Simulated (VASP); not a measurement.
# Al7CuN8 in VASP: single point with PBEsol+U

Aim: the single point of Al7CuN8 with PBEsol+U.

All numbers are computed with VASP 6.6.1; they aren't measurements. Logs are shortened: lines on timing, memory, paths and dates and some standing lists are left out, and cuts for length are marked.

**1. The cell of the first run**

The typed cell holds 16 atoms: a = 6.220 Å, b = 6.220 Å, c = 4.980 Å, α = 90.00°, β = 90.00°, γ = 120.00°.

**2. Single point, PBEsol+U, collinear spin**

INCAR

```
SYSTEM = Al7CuN8
PREC = Accurate
ENCUT = 520
EDIFF = 1E-7
ISMEAR = 0
SIGMA = 0.05
LREAL = Auto
LASPH = .True.
NELM = 150
ALGO = Normal
ISIF = 2
LWAVE = .False.
LCHARG = .False.
ISPIN = 2
MAGMOM = 0.55 0 0 0 0 0 0 0 0.28 0.01 0.01 0.01 0.27 0.27 0.27 0.01
LORBIT = 11
LMAXMIX = 4
LDAU = .True.
LDAUTYPE = 2
LDAUL = 2 -1 -1
LDAUU = 5 0 0
LDAUJ = 0 0 0
LDAUPRINT = 1
GGA = PS
NBANDS = 54
```

KPOINTS

```
regular mesh
0
Gamma
  3 3 4
  0 0 0
```

POSCAR

```
Al7CuN8
1.0
    6.2200009000      0.0000000000      0.0000000000
   -3.1100004000      5.3866788000      0.0000000000
    0.0000000000      0.0000000000      4.9800000000
Cu Al N
1 7 8
Direct
    0.3339336140      0.1691495691      0.9985033723
    0.3375098551      0.6709391959      0.0015040463
    0.8321998458      0.1656824480      0.0015409637
    0.8322065571      0.6709722919      0.0015024250
    0.1657365498      0.3374053634      0.4969759808
    0.1657392948      0.8327019957      0.4969692731
    0.6703959247      0.3374203785      0.4969384856
    0.6673029126      0.8358739215      0.5001740705
    0.3339428843      0.1691599136      0.3968970127
    0.3354426130      0.6699019125      0.3801732082
    0.8332337029      0.1677486867      0.3801841909
    0.8332352628      0.6699316431      0.3801551247
    0.1588060160      0.3443254492      0.8765318962
    0.1588040603      0.8188600278      0.8765268096
    0.6842410928      0.3443521204      0.8765265623
    0.6673168257      0.8358895652      0.8801674354
```

Potentials or basis: VASP PAW PBE potentials, release 64 (Cu, Al, N).

The run is started by

```bash
$ cat potpaw_PBE.64/Cu/POTCAR potpaw_PBE.64/Al/POTCAR potpaw_PBE.64/N/POTCAR > POTCAR
$ mpirun -np 1 vasp_std > vasp.out
```

OUTCAR:

```text
SYSTEM = Al7CuN8
   PREC = Accurate
   ENCUT = 520
   EDIFF = 1E-7
   ISMEAR = 0
   LREAL = Auto
   LASPH = .True.
   NELM = 150
   ISIF = 2
   ISPIN = 2
   LORBIT = 11
   GGA = PS

 ion  position               nearest neighbor table
   1  0.334  0.169  0.999-  14 1.98  13 1.98  15 1.98   9 1.98   7 3.07   6 3.07   5 3.07
   2  0.338  0.671  0.002-  13 1.87  14 1.87  16 1.88  10 1.89   6 3.05   5 3.05   8 3.05   8 3.06
                             4 3.08   3 3.08   5 3.09   6 3.09   3 3.14   4 3.14
   3  0.832  0.166  0.002-  13 1.87  15 1.87  16 1.88  11 1.89   7 3.05   5 3.05   8 3.05   8 3.06
                             4 3.08   2 3.08   5 3.09   7 3.09   2 3.14   4 3.14
   4  0.832  0.671  0.002-  14 1.87  15 1.87  16 1.88  12 1.89   7 3.05   6 3.05   8 3.05   8 3.06
                             2 3.08   3 3.08   6 3.09   7 3.09   3 3.14   2 3.14
   5  0.166  0.337  0.497-   9 1.88  10 1.88  11 1.88  13 1.89   3 3.05   2 3.05   1 3.07   6 3.08
                             7 3.08   2 3.09   3 3.09   8 3.11   8 3.11   7 3.14   6 3.14
   6  0.166  0.833  0.497-   9 1.88  10 1.88  12 1.88  14 1.89   2 3.05   4 3.05   1 3.07   5 3.08
                             7 3.08   4 3.09   2 3.09   8 3.11   8 3.11   7 3.14   5 3.14
   7  0.670  0.337  0.497-   9 1.88  11 1.88  12 1.88  15 1.89   3 3.05   4 3.05   1 3.07   6 3.08
                             5 3.08   4 3.09   3 3.09   8 3.11   8 3.11   5 3.14   6 3.14
   8  0.667  0.836  0.500-  10 1.88  11 1.88  12 1.88  16 1.89   3 3.05   2 3.05   4 3.05   2 3.06
                             4 3.06   3 3.06   6 3.11   5 3.11   7 3.11   7 3.11   5 3.11   6 3.11
   9  0.334  0.169  0.397-   7 1.88   5 1.88   6 1.88   1 1.98
  10  0.335  0.670  0.380-   5 1.88   6 1.88   8 1.88   2 1.89
  11  0.833  0.168  0.380-   7 1.88   5 1.88   8 1.88   3 1.89
  12  0.833  0.670  0.380-   7 1.88   6 1.88   8 1.88   4 1.89
  13  0.159  0.344  0.877-   2 1.87   3 1.87   5 1.89   1 1.98
  14  0.159  0.819  0.877-   4 1.87   2 1.87   6 1.89   1 1.98
  15  0.684  0.344  0.877-   4 1.87   3 1.87   7 1.89   1 1.98
  16  0.667  0.836  0.880-   3 1.88   4 1.88   2 1.88   8 1.89

  LATTYP: Found a hexagonal cell.
 ALAT       =     6.2200009000
 C/A-ratio  =     0.8006429710

  Lattice vectors:

 A1 = (   6.2200009000,   0.0000000000,   0.0000000000)
 A2 = (  -3.1100004000,   5.3866788000,   0.0000000000)
 A3 = (   0.0000000000,   0.0000000000,   4.9800000000)

Analysis of symmetry for initial positions (statically):
=====================================================================
 Subroutine PRICEL returns:
 Original cell was already a primitive cell.

 Routine SETGRP: Setting up the symmetry group for a
 hexagonal supercell.

 Subroutine GETGRP returns: Found  1 space group operations
 (whereof  1 operations were pure point group operations)
 out of a pool of 24 trial point group operations.

The static configuration has the point symmetry C_1 .

Analysis of symmetry for dynamics (positions and initial velocities):
=====================================================================
 Subroutine PRICEL returns:
 Original cell was already a primitive cell.
[... 235 lines left out ...]
 Fermi energy:         6.3227689216

 spin component 1

 k-point     1 :       0.0000    0.0000    0.0000
  band No.  band energies     occupation
      1      -9.4139      1.00000
      2      -7.5158      1.00000
      3      -7.5006      1.00000
      4      -7.5004      1.00000
      5      -7.2949      1.00000
      6      -6.8820      1.00000
[... 958 lines left out ...]
     47      14.0837      0.00000
     48      15.1493      0.00000
 Fermi energy:         6.3227689216

 spin component 2

 k-point     1 :       0.0000    0.0000    0.0000
  band No.  band energies     occupation
      1      -9.2643      1.00000
      2      -7.3247      1.00000
      3      -7.3246      1.00000
      4      -7.2894      1.00000
      5      -7.0447      1.00000
      6      -6.6634      1.00000
[... 958 lines left out ...]
     47      14.1738      0.00000
     48      15.1986      0.00000
 [bands above 48 left out]

------------------------ aborting loop because EDIFF is reached ----------------------------------------

  FORCE on cell =-STRESS in cart. coord.  units (eV):
  Direction    XX          YY          ZZ          XY          YZ          ZX
  --------------------------------------------------------------------------------------
  -------------------------------------------------------------------------------------
  Total        3.0677157      3.0668586      1.9506020      0.0036727      0.0006320     -0.0033534
  in kB       29.4567493     29.4485198     18.7300256      0.0352662      0.0060682     -0.0322003
  external PRESSURE =      25.8784316 kB  Pullay stress =       0.0000000 kB

 VOLUME and BASIS-vectors are now :
 -----------------------------------------------------------------------------
  energy-cutoff  :      520.00
  volume of cell :      166.86
      direct lattice vectors                 reciprocal lattice vectors
     6.220000900  0.000000000  0.000000000     0.160771681  0.092821572  0.000000000
    -3.110000400  5.386678800  0.000000000     0.000000000  0.185643146  0.000000000
     0.000000000  0.000000000  4.980000000     0.000000000  0.000000000  0.200803213

 POSITION                                       TOTAL-FORCE (eV/Angst)
 -----------------------------------------------------------------------------------
      1.55101      0.91115      4.97255         0.000083      0.001646      0.051496
      0.01269      3.61413      0.00749        -0.023279     -0.012324     -0.002117
      4.66101      0.89248      0.00767        -0.001630      0.024432     -0.004363
      3.08960      3.61431      0.00748         0.019894     -0.012578     -0.002994
     -0.01845      1.81749      2.47494         0.012585     -0.006010      0.008822
     -1.55880      4.48550      2.47491        -0.002293      0.012579      0.006819
[... 8 lines left out ...]
      3.18504      1.85491      4.36510        -0.278806     -0.162952      0.105471
      1.55109      4.50267      4.38323        -0.000433     -0.001205      0.010054
 -----------------------------------------------------------------------------------
    total drift:                               -0.005231      0.003303      0.007278

  FREE ENERGIE OF THE ION-ELECTRON SYSTEM (eV)
  ---------------------------------------------------
  free  energy   TOTEN  =      -117.7440800039 eV

  energy  without entropy=     -117.7422220579  energy(sigma->0) =     -117.74315103

 total charge

# of ion       s       p       d       tot
------------------------------------------
    1        0.433   0.465   9.188  10.086
    2        0.375   0.456   0.000   0.830
    3        0.375   0.456   0.000   0.830
    4        0.375   0.456   0.000   0.830
    5        0.371   0.447   0.000   0.819
    6        0.371   0.447   0.000   0.819
[... 8 lines left out ...]
   15        1.233   2.550   0.000   3.783
   16        1.219   2.641   0.000   3.859
--------------------------------------------------
tot         12.845  24.367   9.188  46.401

 magnetization (x)

# of ion       s       p       d       tot
------------------------------------------
    1       -0.006   0.075   0.574   0.643
    2       -0.001   0.000   0.000  -0.001
    3       -0.001   0.000   0.000  -0.001
    4       -0.001   0.000   0.000  -0.001
    5       -0.001   0.001   0.000   0.000
    6       -0.001   0.001   0.000   0.000
[... 8 lines left out ...]
   15        0.007   0.224   0.000   0.231
   16       -0.000   0.006   0.000   0.006
--------------------------------------------------
tot          0.018   1.006   0.574   1.598
```

OSZICAR:

```text
N       E                     dE             d eps       ncg     rms          rms(c)
DAV:   1     0.530448937378E+03    0.53045E+03   -0.30969E+04  4104   0.132E+03
DAV:   2    -0.519464587561E+02   -0.58240E+03   -0.52814E+03  4512   0.329E+02
DAV:   3    -0.134869207897E+03   -0.82923E+02   -0.80379E+02  5228   0.130E+02
[... 12 lines left out ...]
DAV:  16    -0.117744077991E+03   -0.70324E-05   -0.38529E-05  5970   0.150E-01    0.159E-02
DAV:  17    -0.117744079144E+03   -0.11536E-05   -0.19379E-05  6506   0.843E-02    0.801E-03
DAV:  18    -0.117744079678E+03   -0.53328E-06   -0.52563E-06  6314   0.149E-02    0.497E-03
DAV:  19    -0.117744079934E+03   -0.25646E-06   -0.10657E-06  5856   0.185E-02    0.378E-03
DAV:  20    -0.117744080004E+03   -0.69896E-07   -0.32331E-07  4130   0.163E-02
   1 F= -.11774408E+03 E0= -.11774315E+03  d E =-.185795E-02  mag=     1.9908
```

Wall time 14 min (1 thread of Intel Xeon Platinum 8259CL at 2.50GHz (Skylake/Cascade Lake), shared host); peak memory 0.48 GiB.

What came out:

* Free energy: -117.7441 eV
* Pressure: 2.6 GPa
* Largest force: 0.372 eV/Å
* Band gap on the k mesh: zero (filled and empty bands overlap)
* Net moment: 1.99 μB per cell
* Site moments: Cu +0.64; Al -0.00, +0.00 (each value once); N +0.23, +0.01 (each value once) μB
* Valence electrons inside the program's atomic spheres: Cu 10.09; Al 0.83, 0.82 (each value once); N 3.78, 3.85, 3.86 (each value once)

Forces in eV/Å, atoms in the order of the input:
```
Cu   0.000  0.002  0.051
Al  -0.023 -0.012 -0.002
Al  -0.002  0.024 -0.004
Al   0.020 -0.013 -0.003
Al   0.013 -0.006  0.009
Al  -0.002  0.013  0.007
Al  -0.010 -0.004  0.012
Al   0.001  0.000 -0.006
N    0.000  0.000 -0.372
N    0.004  0.003 -0.007
N    0.000 -0.006 -0.007
N   -0.004  0.002 -0.005
N    0.281 -0.162  0.106
N    0.002  0.323  0.106
N   -0.279 -0.163  0.105
N    0.000 -0.001  0.010
```

Eigenvalues of the final occupation matrices:
| site | spin | trace | eigenvalues |
| --- | --- | --- | --- |
| site 1 d | 1 | 4.89 | 0.97 0.97 0.98 0.98 0.99 |
| site 1 d | 2 | 4.32 | 0.64 0.87 0.87 0.97 0.97 |

Caveat: the k points lie up to 0.39 Å⁻¹ apart, too coarse for converged energies and pressures of a metal; the PAW data sets were made with another functional, which shifts forces and pressure a little; a cell with one magnetic atom can't hold antiferromagnetic order, which such compounds often take.
